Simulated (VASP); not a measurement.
# In3GaAs4 (Im-3m) in VASP: single point with PBE

Aim: the single point of In3GaAs4 with PBE.

Everything below comes from runs of VASP 6.6.1. Logs are shortened: lines on timing, memory, paths and dates and some standing lists are left out, and cuts for length are marked.

## Step 1: The cell of the first run

It takes space group Im-3m (No. 229, cubic). The conventional cell has a = 7.067 Å, b = 7.067 Å, c = 7.067 Å, α = 90.00°, β = 90.00°, γ = 90.00°. Within 4.0 Å of In (site symmetry 4/mmm) lie 8 As at 3.06 Å and 4 In at 3.53 Å and 2 Ga at 3.53 Å. Within 4.0 Å of Ga (site symmetry m-3m) lie 8 As at 3.06 Å and 6 In at 3.53 Å. Within 4.0 Å of As (site symmetry -3m) lie 6 In at 3.06 Å and 2 Ga at 3.06 Å and 6 As at 3.53 Å.

The cell was generated, and may not be a known phase.

## Step 2: Single point, PBE

The input, INCAR:

```
SYSTEM = In3GaAs4
ALGO = Normal
EDIFF = 1E-6
ENCUT = 500
GGA = PE
GGA_COMPAT = .False.
ISIF = 2
ISMEAR = 0
LASPH = .True.
LCHARG = .True.
LELF = .True.
LREAL = .False.
LVHAR = .True.
LWAVE = .False.
NBANDS = 46
NELM = 120
PREC = Accurate
SIGMA = 0.2
```

The input, KPOINTS:

```
k-points
0
Gamma
  3 3 3
  0 0 0
```

The input, POSCAR:

```
In3GaAs4
1.0
   -3.5336706122      3.5336706122      3.5336706122
    3.5336706122     -3.5336706122      3.5336706122
    3.5336706122      3.5336706122     -3.5336706122
In Ga As
3 1 4
Direct
    0.0000000000      0.5000000000      0.5000000000
    0.5000000000      0.0000000000      0.5000000000
    0.5000000000      0.5000000000      0.0000000000
    0.0000000000      0.0000000000      0.0000000000
    0.5000000000      0.5000000000      0.5000000000
    0.0000000000      0.0000000000      0.5000000000
    0.0000000000      0.5000000000      0.0000000000
    0.5000000000      0.0000000000      0.0000000000
```

Potentials or basis: VASP PAW PBE potentials, release 64 (In_d, Ga_d, As).

Launch:

```sh
$ cat potpaw_PBE.64/In_d/POTCAR potpaw_PBE.64/Ga_d/POTCAR potpaw_PBE.64/As/POTCAR > POTCAR
$ mpirun -np 1 vasp_std > vasp.out
```

OUTCAR:

```text
SYSTEM = In3GaAs4
   EDIFF = 1E-6
   ENCUT = 500
   GGA = PE
   ISIF = 2
   ISMEAR = 0
   LASPH = .True.
   LREAL = .False.
   NELM = 120
   PREC = Accurate

 ion  position               nearest neighbor table
   1  0.000  0.500  0.500-   5 3.06   6 3.06   7 3.06   8 3.06   7 3.06   6 3.06   5 3.06   8 3.06
                             2 3.53   3 3.53   2 3.53   3 3.53
   2  0.500  0.000  0.500-   5 3.06   6 3.06   7 3.06   8 3.06   8 3.06   5 3.06   6 3.06   7 3.06
                             3 3.53   1 3.53   1 3.53   3 3.53
   3  0.500  0.500  0.000-   5 3.06   6 3.06   7 3.06   8 3.06   5 3.06   8 3.06   7 3.06   6 3.06
                             2 3.53   1 3.53   1 3.53   2 3.53
   4  0.000  0.000  0.000-
   5  0.500  0.500  0.500-   1 3.06   2 3.06   3 3.06   3 3.06   2 3.06   1 3.06
   6  0.000  0.000  0.500-   1 3.06   2 3.06   3 3.06   1 3.06   2 3.06   3 3.06
   7  0.000  0.500  0.000-   1 3.06   2 3.06   3 3.06   1 3.06   3 3.06   2 3.06
   8  0.500  0.000  0.000-   1 3.06   2 3.06   3 3.06   2 3.06   3 3.06   1 3.06

  LATTYP: Found a body centered cubic cell.
 ALAT       =     7.0673412244

  Lattice vectors:

 A1 = (  -3.5336706122,   3.5336706122,   3.5336706122)
 A2 = (   3.5336706122,  -3.5336706122,   3.5336706122)
 A3 = (   3.5336706122,   3.5336706122,  -3.5336706122)

Analysis of symmetry for initial positions (statically):
=====================================================================
 Subroutine PRICEL returns:
 Original cell was already a primitive cell.

 Routine SETGRP: Setting up the symmetry group for a
 body centered cubic supercell.

 Subroutine GETGRP returns: Found 48 space group operations
 (whereof 48 operations were pure point group operations)
 out of a pool of 48 trial point group operations.

The static configuration has the point symmetry O_h .

Analysis of symmetry for dynamics (positions and initial velocities):
=====================================================================
 Subroutine PRICEL returns:
 Original cell was already a primitive cell.

 Routine SETGRP: Setting up the symmetry group for a
 body centered cubic supercell.

 Subroutine GETGRP returns: Found 48 space group operations
 (whereof 48 operations were pure point group operations)
 out of a pool of 48 trial point group operations.

The dynamic configuration has the point symmetry O_h .

 Subroutine INISYM returns: Found 48 space group operations
 (whereof 48 operations are pure point group operations),
 and found     1 'primitive' translations

----------------------------------------------------------------------------------------

                                     Primitive cell

  volume of cell :     176.4973

  direct lattice vectors                    reciprocal lattice vectors
    -3.533670612  3.533670612  3.533670612     0.000000000  0.141495927  0.141495927
     3.533670612 -3.533670612  3.533670612     0.141495927  0.000000000  0.141495927
     3.533670612  3.533670612 -3.533670612     0.141495927  0.141495927  0.000000000

  length of vectors
     6.120497038  6.120497038  6.120497038     0.200105459  0.200105459  0.200105459

  position of ions in fractional coordinates (direct lattice)
     0.000000000  0.500000000  0.500000000
     0.500000000  0.000000000  0.500000000
     0.500000000  0.500000000  0.000000000
     0.000000000  0.000000000  0.000000000
     0.500000000  0.500000000  0.500000000
     0.000000000  0.000000000  0.500000000
     0.000000000  0.500000000  0.000000000
     0.500000000  0.000000000  0.000000000

  ion indices of the primitive-cell ions
   primitive index   ion index
                 1           1
                 2           2
                 3           3
                 4           4
                 5           5
                 6           6
                 7           7
                 8           8

----------------------------------------------------------------------------------------

 KPOINTS: k-points

Automatic generation of k-mesh.
 Grid dimensions read from file:
 generate k-points for:    3    3    3

 Generating k-lattice:

  Cartesian coordinates                     Fractional coordinates (reciprocal lattice)
     0.000000000  0.047165309  0.047165309     0.333333333  0.000000000  0.000000000
     0.047165309  0.000000000  0.047165309     0.000000000  0.333333333  0.000000000
     0.047165309  0.047165309  0.000000000     0.000000000  0.000000000  0.333333333

  Length of vectors
     0.066701820  0.066701820  0.066701820

  Shift w.r.t. Gamma in fractional coordinates (k-lattice)
     0.000000000  0.000000000  0.000000000

 Subroutine IBZKPT returns following result:
 ===========================================

 Found      4 irreducible k-points:

 Following reciprocal coordinates:
            Coordinates               Weight
  0.000000  0.000000  0.000000      1.000000
  0.333333  0.000000  0.000000     12.000000
  0.333333  0.333333  0.000000      8.000000
 -0.333333  0.333333  0.333333      6.000000
   k-points           NKPTS =      4   k-points in BZ     NKDIM =      4   number of bands    NBANDS=     46
   number of dos      NEDOS =    301   number of ions     NIONS =      8
   total plane-waves  NPLWV = 110592
   dimension x,y,z NGX =    48 NGY =   48 NGZ =   48
   dimension x,y,z NGXF=    96 NGYF=   96 NGZF=   96
   ions per type =               3   1   4
   NGX,Y,Z   is equivalent  to a cutoff of  13.04, 13.04, 13.04 a.u.
   NGXF,Y,Z  is equivalent  to a cutoff of  26.08, 26.08, 26.08 a.u.
 SYSTEM =  In3GaAs4
   PREC   = accura    normal or accurate (medium, high low for compatibility)
   ISTART =      0    job   : 0-new  1-cont  2-samecut
   ICHARG =      2    charge: 1-file 2-atom 10-const
   ISPIN  =      1    spin polarized calculation?
   LNONCOLLINEAR =      F non collinear calculations
   LSORBIT =      F    spin-orbit coupling
   LASPH  =      T    aspherical Exc in radial PAW
   ENCUT  =  500.0 eV  36.75 Ry    6.06 a.u.  11.16 11.16 11.16*2*pi/ulx,y,z
   NELM   =    120;   NELMIN=  2; NELMDL= -5     # of ELM steps
   EDIFF  = 0.1E-05   stopping-criterion for ELM
   LREAL  =      F    real-space projection
   EDIFFG = 0.1E-04   stopping-criterion for IOM
   NSW    =      0    number of steps for IOM
   IBRION =     -1    ionic relax: 0-MD 1-quasi-New 2-CG
   NFREE  =      0    steps in history (QN), initial steepest desc. (CG)
   ISIF   =      2    stress and relaxation
   ISYM   =      2    0-nonsym 1-usesym 2-fastsym
   POTIM  = 0.5000    time-step for ionic-motion
   TEBEG  =    0.0;   TEEND  =   0.0 temperature during run
   PSTRESS=    0.0 pullay stress
   NELECT =      72.0000    total number of electrons
   NUPDOWN=      -1.0000    fix difference up-down
   EMIN   =  10.00;   EMAX   =-10.00  energy-range for DOS
   EFERMI =   0.00;   METHOD = LEGACY
   ISMEAR =     0;   SIGMA  =   0.20  broadening in eV -4-tet -1-fermi 0-gaus
   EFERMI_NEDOS =   21; number of points for ismear=-14 and -15
   IALGO  =     38    algorithm
   IMIX   =      4    mixing-type and parameters
     AMIX     =   0.40;   BMIX     =  1.00
     AMIX_MAG =   1.60;   BMIX_MAG =  1.00
  volume/ion in A,a.u.               =      22.06       148.88
  Fermi-wavevector in a.u.,A,eV,Ry     =   1.214152  2.294414 20.057222  1.474164
  Thomas-Fermi vector in A             =   2.349581
   LORBIT       =      0    0 simple, 1 ext, 2 COOP (PROOUT), +10 PAW based schemes
   GGA     = PE    functional components
   LHFCALC =     F    Hartree Fock is set to
   AEXX    =    0.0000 exact exchange contribution
   IVDW    =     0    specifies the selected vdW correction
   LEPSILON=     F    determine dielectric tensor
   LRPA    =     F    only Hartree local field effects (RPA)
 non-spin polarized calculation
 Gauss-broadening in eV      SIGMA  =   0.20
  energy-cutoff  :      500.00
  volume of cell :      176.50
 maximum number of plane-waves:      4537
 NGX is ok and might be reduce to    48

 number of electron      71.9999964 magnetization

 Free energy of the ion-electron system (eV)
  ---------------------------------------------------
  ext. energy  EPLUGINS =         0.00000000
  ---------------------------------------------------
  free energy    TOTEN  =       -27.91214229 eV

  energy without entropy =      -27.75094285  energy(sigma->0) =      -27.83154257

 E-fermi :   6.3166     XC(G=0): -10.4891

 val. band max:        6.2939734942   @ k =   0.3333   0.0000   0.0000
 cond. band min:       6.7892447045   @ k =  -0.3333   0.3333   0.3333
 fundamental gap:      0.4952712103
 Fermi energy:         6.3165699348

 k-point     1 :       0.0000    0.0000    0.0000
  band No.  band energies     occupation
      1      -8.3143      2.00000
      2      -8.3143      2.00000
      3      -8.3143      2.00000
      4      -8.2916      2.00000
      5      -8.2916      2.00000
      6      -8.0991      2.00000
[... 38 lines left out ...]
     45      12.5671      0.00000
     46      12.9639      0.00000

 k-point     2 :       0.3333    0.0000    0.0000
  band No.  band energies     occupation
      1      -8.3039      2.00000
      2      -8.2973      2.00000
      3      -8.2954      2.00000
      4      -8.2886      2.00000
      5      -8.2827      2.00000
      6      -8.0775      2.00000
[... 38 lines left out ...]
     45      11.2501      0.00000
     46      11.4890      0.00000

 k-point     3 :       0.3333    0.3333    0.0000
  band No.  band energies     occupation
      1      -8.2972      2.00000
      2      -8.2909      2.00000
      3      -8.2909      2.00000
      4      -8.2827      2.00000
      5      -8.2827      2.00000
      6      -8.0379      2.00000
[... 38 lines left out ...]
     45      10.5594      0.00000
     46      11.2245      0.00000

 k-point     4 :      -0.3333    0.3333    0.3333
  band No.  band energies     occupation
      1      -8.2960      2.00000
      2      -8.2927      2.00000
      3      -8.2927      2.00000
      4      -8.2914      2.00000
      5      -8.2857      2.00000
      6      -8.0563      2.00000
[... 38 lines left out ...]
     45      10.2021      0.00000
     46      11.1233      0.00000

------------------------ aborting loop because EDIFF is reached ----------------------------------------

  FORCE on cell =-STRESS in cart. coord.  units (eV):
  Direction    XX          YY          ZZ          XY          YZ          ZX
  --------------------------------------------------------------------------------------
  -------------------------------------------------------------------------------------
  Total       -0.1091973     -0.1091973     -0.1091973     -0.0000000      0.0000000      0.0000000
  in kB       -0.9912527     -0.9912527     -0.9912527     -0.0000000      0.0000000      0.0000000
  external PRESSURE =      -0.9912527 kB  Pullay stress =       0.0000000 kB

 VOLUME and BASIS-vectors are now :
 -----------------------------------------------------------------------------
  energy-cutoff  :      500.00
  volume of cell :      176.50
      direct lattice vectors                 reciprocal lattice vectors
    -3.533670612  3.533670612  3.533670612     0.000000000  0.141495927  0.141495927
     3.533670612 -3.533670612  3.533670612     0.141495927  0.000000000  0.141495927
     3.533670612  3.533670612 -3.533670612     0.141495927  0.141495927  0.000000000

 POSITION                                       TOTAL-FORCE (eV/Angst)
 -----------------------------------------------------------------------------------
      3.53367      0.00000      0.00000        -0.000000     -0.000000     -0.000000
      0.00000      3.53367      0.00000        -0.000000      0.000000      0.000000
      0.00000      0.00000      3.53367         0.000000     -0.000000     -0.000000
      0.00000      0.00000      0.00000         0.000000      0.000000      0.000000
      1.76684      1.76684      1.76684         0.000000      0.000000      0.000000
      1.76684      1.76684     -1.76684         0.000000      0.000000      0.000000
      1.76684     -1.76684      1.76684         0.000000      0.000000      0.000000
     -1.76684      1.76684      1.76684         0.000000      0.000000      0.000000
 -----------------------------------------------------------------------------------
    total drift:                               -0.000000     -0.000000      0.000000

  FREE ENERGIE OF THE ION-ELECTRON SYSTEM (eV)
  ---------------------------------------------------
  free  energy   TOTEN  =       -27.9121422923 eV

  energy  without entropy=      -27.7509428503  energy(sigma->0) =      -27.83154257
```

Run time: 53 s. Hardware: 1 thread of Intel Xeon (Emerald Rapids), shared host; peak memory 0.32 GiB.

Results:

```yaml
Free_energy: -27.9121 eV
Pressure: -0.1 GPa
Band_gap_on_the_k_mesh: zero (bands 36 and 37 overlap by 1.30 eV)
```

Caveat: the k points lie up to 0.42 Å⁻¹ apart, too coarse for converged energies and pressures of a metal; spin-orbit coupling is left out, which moves the levels of the heavy elements.

The gap in the log of VASP goes by the Fermi energy; the results here count the filled bands.